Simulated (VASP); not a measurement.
# Si11N16 (a cell with a defect) (vacancy hop of Si in the basal plane) in VASP: notebook, part 2 of 3

VASP 6.6.1.

### Step 3. Single point, PBE

INCAR reads:

```
PREC = Accurate
ENCUT = 520
EDIFF = 1E-6
ISMEAR = -1
SIGMA = 0.01
LREAL = F
LASPH = T
NELM = 120
ALGO = Normal
ISIF = 2
LWAVE = F
LCHARG = T
GGA = PE
LELF = T
LVHAR = T
NBANDS = 81
NELECT = 128.0
GGA_COMPAT = F
```

KPOINTS reads:

```
regular mesh
0
Gamma
  1 1 1
```

POSCAR reads:

```
Si11N16
1.0
    7.6639217100      0.0000000000      0.0000000000
   -3.8319608600      6.6371509000      0.0000000000
    0.0000000000      0.0000000000      5.8525451500
Si N
11 16
Direct
    0.1972243154      0.8193224897      0.3855517458
    0.4174936686      0.2342758246      0.1205379851
    0.8339139131      0.5930981620      0.1253417071
    0.1931392698      0.4161663704      0.3731745666
    0.5878605448      0.7673069479      0.3661837619
    0.7823195991      0.1747335592      0.1241550439
    0.2093487799      0.8171875375      0.8733279059
    0.5313618439      0.4091742136      0.6171096348
    0.1911421785      0.4174099763      0.8771797344
    0.5924892991      0.7687131236      0.8741783051
    0.7825480966      0.1820296115      0.6236937788
    0.3277696604      0.6744056399      0.3596853926
    0.6723104053      0.3233512440      0.1267863777
    0.9505887496      0.6692267611      0.3698850576
    0.2871021179      0.9759512926      0.1271178574
    0.6747150629      0.7098982788      0.1189470533
    0.3777249338      0.3451672313      0.3675079722
    0.0468759746      0.3140550865      0.1273685176
    0.7202987829      0.0316672023      0.3747055245
    0.3375125878      0.6755296162      0.8890624278
    0.6724679336      0.3120435306      0.6272149818
    0.9733493719      0.6339348108      0.8981774365
    0.2699100350      0.9373014255      0.6300399067
    0.6239976357      0.6753727718      0.6204724452
    0.3696315418      0.3371749466      0.8741292666
    0.0534841164      0.3238397066      0.6231827191
    0.7256906523      0.0334375402      0.8721027979
```

Potentials or basis: VASP PAW PBE potentials, release 64 (Si, N).

Launch:

```console
> cat potpaw_PBE.64/Si/POTCAR potpaw_PBE.64/N/POTCAR > POTCAR
> mpirun -np 1 vasp_gam > vasp.out
```

OUTCAR:

```text
PREC = Accurate
   ENCUT = 520
   EDIFF = 1E-6
   ISMEAR = -1
   LREAL = F
   LASPH = T
   NELM = 120
   ISIF = 2
   GGA = PE
   NELECT = 128.0

 ion  position               nearest neighbor table
   1  0.197  0.819  0.386-  23 1.63  14 1.65  12 1.84  15 1.84   7 2.86   3 2.87   7 3.00   4 3.08

   2  0.417  0.234  0.121-  15 1.71  13 1.72  25 1.77  17 1.78   3 3.00   6 3.05   9 3.07   4 3.08
                             7 3.12   8 3.14
   3  0.834  0.593  0.125-  14 1.63  22 1.63  13 1.80  16 1.84   1 2.87   7 2.91   2 3.00   6 3.03
                             5 3.14  10 3.14
   4  0.193  0.416  0.373-  12 1.72  26 1.74  18 1.75  17 1.75   5 2.87   9 2.90   9 2.95   8 2.98
                             1 3.08   2 3.08  11 3.10   6 3.10
   5  0.588  0.767  0.366-  24 1.73  16 1.74  12 1.75  19 1.76   4 2.87  10 2.88   8 2.95  10 2.97
                             6 3.05   3 3.14  11 3.14
   6  0.782  0.175  0.124-  13 1.72  19 1.75  27 1.75  18 1.76  11 2.92  11 2.93   3 3.03   2 3.05
                             5 3.05  10 3.07   9 3.09   4 3.10
   7  0.209  0.817  0.873-  23 1.63  22 1.65  20 1.79  15 1.82   1 2.86   3 2.91   9 3.00   1 3.00
[... 244 lines left out ...]
  band No.  band energies     occupation
      1     -12.5348      2.00000
      2     -11.0257      2.00000
      3     -11.0166      2.00000
      4     -10.3635      2.00000
      5     -10.1655      2.00000
      6     -10.0162      2.00000
[... 68 lines left out ...]
     75      12.4919      0.00000
     76      12.5551      0.00000
 [bands above 76 left out]

------------------------ aborting loop because EDIFF is reached ----------------------------------------

  FORCE on cell =-STRESS in cart. coord.  units (eV):
  Direction    XX          YY          ZZ          XY          YZ          ZX
  --------------------------------------------------------------------------------------
  -------------------------------------------------------------------------------------
  Total       39.4413639     40.0088641     64.4290236      4.5590707     -0.7559644      1.3676955
  in kB      212.2682224    215.3224339    346.7485136     24.5363176     -4.0685005      7.3607568
  external PRESSURE =     258.1130566 kB  Pullay stress =       0.0000000 kB

 VOLUME and BASIS-vectors are now :
 -----------------------------------------------------------------------------
  energy-cutoff  :      520.00
  volume of cell :      297.70
      direct lattice vectors                 reciprocal lattice vectors
     7.663921710  0.000000000  0.000000000     0.130481500  0.075333529  0.000000000
    -3.831960860  6.637150900  0.000000000     0.000000000  0.150667058  0.000000000
     0.000000000  0.000000000  5.852545150     0.000000000  0.000000000  0.170865833

 POSITION                                       TOTAL-FORCE (eV/Angst)
 -----------------------------------------------------------------------------------
     -1.62810      5.43797      2.25646         0.135048      0.111150     -0.044056
      2.30190      1.55492      0.70545         0.064416      0.066871      0.005794
      4.11832      3.93648      0.73357         0.074779      0.046106      0.081505
     -0.11453      2.76216      2.18402        -0.106501      0.012033     -0.060857
      1.56503      5.09273      2.14311         0.112490     -0.039944      0.043600
      5.32606      1.15973      0.72662         0.004670     -0.020744     -0.012201
[... 19 lines left out ...]
     -0.83104      2.14937      3.64721        -0.060381      0.026782     -0.015810
      5.43350      0.22193      5.10402        -0.013555      0.001230     -0.031967
 -----------------------------------------------------------------------------------
    total drift:                               -0.000234     -0.000322      0.000352

  FREE ENERGIE OF THE ION-ELECTRON SYSTEM (eV)
  ---------------------------------------------------
  free  energy   TOTEN  =      -183.3545009452 eV

  energy  without entropy=     -183.3545009452  energy(sigma->0) =     -183.35450095
```

Run time: 57 s. Hardware: 1 thread of Intel Xeon Platinum 8259CL at 2.50GHz (Skylake/Cascade Lake), shared host; peak memory 0.39 GiB.

Results:

```yaml
Free_energy: -183.3545 eV
Largest_force: 1.169 eV/Å
```

Forces in eV/Å, atoms in the order of the input:
```
Si   0.135  0.111 -0.044
Si   0.064  0.067  0.006
Si   0.075  0.046  0.082
Si  -0.107  0.012 -0.061
Si   0.112 -0.040  0.044
Si   0.005 -0.021 -0.012
Si   0.052  0.025 -0.008
Si  -0.723 -0.647  0.653
Si  -0.102  0.064 -0.047
Si   0.059  0.023 -0.009
Si  -0.070  0.027 -0.019
N    0.058  0.042 -0.037
N    0.027  0.079 -0.014
N    0.226  0.189 -0.046
N    0.091  0.073 -0.082
N    0.057 -0.049  0.004
N   -0.175 -0.160 -0.016
N    0.044 -0.028 -0.083
N    0.037 -0.015  0.001
N    0.019  0.035  0.026
N   -0.051  0.091 -0.137
N    0.077  0.001 -0.004
N    0.121  0.099 -0.015
N   -0.056 -0.179  0.035
N    0.097  0.124 -0.167
N   -0.060  0.027 -0.016
N   -0.014  0.001 -0.032
```

Levels at points of the mesh, in eV from the Fermi level:
| k point | band 60 | band 61 | band 62 | band 63 | band 64 | band 65 | band 66 | band 67 | band 68 | band 69 |
| --- | --- | --- | --- | --- | --- | --- | --- | --- | --- | --- |
| (0.00, 0.00, 0.00) | -1.34 | -1.30 | -1.14 | -0.76 | -0.26 | 2.23 | 2.54 | 2.73 | 2.86 | 3.11 |

Caveat: the k points lie up to 1.07 Å⁻¹ apart; the cell carries a net charge on a neutralising background, which shifts energy and pressure; the cell is charged against a uniform background, so pressure and absolute levels hang on convention.

### Step 4. Single point, PBE

INCAR reads:

```
SYSTEM = Si11N16
  PREC = Accurate
  ENCUT = 520
  EDIFF = 1E-6
  ISMEAR = -1
  SIGMA = 0.01
  LREAL = .FALSE.
  LASPH = .TRUE.
  NELM = 120
  ALGO = Normal
  ISIF = 2
  LWAVE = .FALSE.
  LCHARG = .FALSE.
  GGA = PE
  NELECT = 128.0
  NBANDS = 81
  GGA_COMPAT = .FALSE.
```

KPOINTS reads:

```
Automatic mesh
0
G
  1 1 1
  0 0 0
```

POSCAR reads:

```
Si11N16
1.0
    7.6639217100      0.0000000000      0.0000000000
   -3.8319608600      6.6371509000      0.0000000000
    0.0000000000      0.0000000000      5.8525451500
Si N
11 16
Direct
    0.2059757377      0.8253943722      0.3817096567
    0.4167533329      0.2347406325      0.1229516358
    0.8368791281      0.5979077559      0.1257552024
    0.1860825567      0.4159967193      0.3729210017
    0.5905945566      0.7622683402      0.3739101440
    0.7774094920      0.1730298162      0.1238847341
    0.2151364939      0.8212879415      0.8736342683
    0.4589994367      0.3020045845      0.6247179486
    0.1830903262      0.4198257719      0.8765000301
    0.5940145553      0.7636067156      0.8673534112
    0.7779315634      0.1759732478      0.6231979261
    0.3275715797      0.6740402723      0.3619681601
    0.6728506550      0.3286580391      0.1271626243
    0.9602539821      0.6826320613      0.3673251457
    0.2992506677      0.9773606323      0.1247211224
    0.6669485860      0.7000710199      0.1190868216
    0.3532749592      0.3213202520      0.3687156519
    0.0420822581      0.3178618404      0.1265768962
    0.7184742632      0.0301157836      0.3722402723
    0.3373727067      0.6761538298      0.8856457946
    0.6723646622      0.3125987387      0.6242027881
    0.9790067109      0.6392045418      0.8973415609
    0.2795477838      0.9623799573      0.6294517865
    0.6215059196      0.6763460810      0.6208329721
    0.3493651361      0.3197462333      0.8787178686
    0.0482336314      0.3235011577      0.6229626439
    0.7227305911      0.0320318165      0.8741065415
```

Launch:

```console
> cat potpaw_PBE.64/Si/POTCAR potpaw_PBE.64/N/POTCAR > POTCAR
> mpirun -np 1 vasp_gam > vasp.out
```

Wall time 49 s (1 thread of Intel Xeon Platinum 8259CL at 2.50GHz (Skylake/Cascade Lake), shared host); peak memory 0.39 GiB.

It converged, with:

```
Free energy   : -183.2138 eV
Largest force : 1.077 eV/Å
```

Forces in eV/Å, atoms in the order of the input:
```
Si   0.117  0.104 -0.050
Si  -0.005  0.069  0.021
Si  -0.020  0.074 -0.002
Si  -0.053  0.009 -0.006
Si   0.086  0.019  0.061
Si  -0.013  0.045  0.000
Si   0.094  0.079  0.014
Si  -0.225 -1.051  0.067
Si  -0.079  0.031  0.000
Si   0.068  0.016 -0.047
Si   0.026 -0.008 -0.001
N    0.031  0.046  0.025
N   -0.012  0.114  0.003
N    0.065  0.171 -0.030
N    0.185  0.023 -0.020
N   -0.007 -0.062 -0.001
N   -0.120 -0.223  0.013
N   -0.058  0.094 -0.007
N    0.006  0.027 -0.027
N    0.019  0.060 -0.034
N   -0.003  0.000 -0.027
N    0.051  0.102 -0.011
N   -0.009  0.258 -0.006
N    0.012  0.112  0.006
N   -0.100 -0.163  0.037
N   -0.048  0.030 -0.001
N   -0.010  0.025  0.023
```

Levels at points of the mesh, in eV from the Fermi level:
| k point | band 61 | band 62 | band 63 | band 64 | band 65 | band 66 | band 67 | band 68 |
| --- | --- | --- | --- | --- | --- | --- | --- | --- |
| (0.00, 0.00, 0.00) | -1.24 | -1.23 | -0.98 | -0.30 | 2.29 | 2.62 | 2.78 | 2.92 |

Caveat: the k points lie up to 1.07 Å⁻¹ apart; the cell carries a net charge on a neutralising background, which shifts energy and pressure; the cell is charged against a uniform background, so pressure and absolute levels hang on convention.

### Step 5. Single point, PBE

INCAR reads:

```
PREC = Accurate
ENCUT = 520
EDIFF = 1E-6
ISMEAR = -1
SIGMA = 0.01
LREAL = F
LASPH = T
NELM = 120
ALGO = Normal
ISIF = 2
LWAVE = F
LCHARG = T
GGA = PE
LELF = T
LVHAR = T
NBANDS = 81
NELECT = 128.0
GGA_COMPAT = F
```

KPOINTS reads:

```
Automatic mesh
0
Gamma
  1 1 1
```

POSCAR reads:

```
Si11N16
1.0
    7.6639217100      0.0000000000      0.0000000000
   -3.8319608600      6.6371509000      0.0000000000
    0.0000000000      0.0000000000      5.8525451500
Si N
11 16
Direct
    0.2112384288      0.8177321989      0.3716126820
    0.4144369353      0.2312010113      0.1247892979
    0.8347974645      0.6049157327      0.1237101093
    0.1814039468      0.4082238058      0.3753454170
    0.5967847387      0.7703101944      0.3767823987
    0.7748823850      0.1817210454      0.1246544847
    0.2164418608      0.8131483043      0.8789157312
    0.4063589361      0.2182465069      0.6264088368
    0.1795279822      0.4103075312      0.8748805637
    0.5979639054      0.7706638100      0.8680595997
    0.7689779395      0.1737120366      0.6243107753
    0.3296505404      0.6674175511      0.3698069719
    0.6732024747      0.3394867819      0.1286013146
    0.9664857764      0.6933832106      0.3600230235
    0.3208792721      0.9737822896      0.1231785457
    0.6564669734      0.6935364390      0.1210246110
    0.3277605439      0.2903036301      0.3740044620
    0.0399036170      0.3275973430      0.1264304642
    0.7172597594      0.0367163567      0.3674273235
    0.3356144829      0.6676331557      0.8776140753
    0.6451056399      0.2947154629      0.6254945338
    0.9759063921      0.6523543106      0.8935922519
    0.2745376853      0.9535074756      0.6275589348
    0.6545600873      0.7177926300      0.6225566666
    0.3258714842      0.2904154251      0.8767395840
    0.0391066922      0.3238427199      0.6239077028
    0.7200052084      0.0376735445      0.8809396370
```

Launch:

```console
> cat potpaw_PBE.64/Si/POTCAR potpaw_PBE.64/N/POTCAR > POTCAR
> mpirun -np 1 vasp_gam > vasp.out
```

Run time: 53 s. Hardware: 1 thread of Intel Xeon Platinum 8259CL at 2.50GHz (Skylake/Cascade Lake), shared host; peak memory 0.38 GiB.

The run converged. Its results:

| Property | Result |
| --- | --- |
| Free energy | -184.1929 eV |
| Largest force | 0.042 eV/Å |

Forces in eV/Å, atoms in the order of the input:
```
Si   0.030  0.016  0.009
Si   0.001  0.002 -0.001
Si  -0.030 -0.029 -0.002
Si  -0.011 -0.014 -0.002
Si   0.007  0.012 -0.020
Si   0.009  0.010  0.003
Si   0.023  0.017 -0.011
Si  -0.024  0.008  0.004
Si  -0.011 -0.010  0.003
Si   0.004  0.006  0.023
Si   0.025  0.000  0.001
N    0.000  0.015 -0.004
N    0.001  0.020 -0.008
N   -0.014 -0.014 -0.013
N   -0.004 -0.005 -0.004
N   -0.004  0.005 -0.004
N    0.003 -0.002  0.004
N    0.001  0.002 -0.001
N   -0.003 -0.010  0.003
N    0.003  0.017  0.006
N    0.008 -0.004  0.001
N   -0.016 -0.007  0.012
N    0.006 -0.009  0.010
N   -0.003 -0.006 -0.004
N    0.008 -0.007 -0.001
N   -0.003 -0.005  0.002
N   -0.005 -0.010 -0.004
```

Levels at points of the mesh, in eV from the Fermi level:
```csv
k point,band 62,band 63,band 64,band 65,band 66,band 67
"(0.00, 0.00, 0.00)",-1.01,-1.00,-0.26,2.46,2.91,2.93
```

Caveat: the k points lie up to 1.07 Å⁻¹ apart; the cell carries a net charge on a neutralising background, which shifts energy and pressure; the cell is charged against a uniform background, so pressure and absolute levels hang on convention.

(Continued in part 3 of 3.)
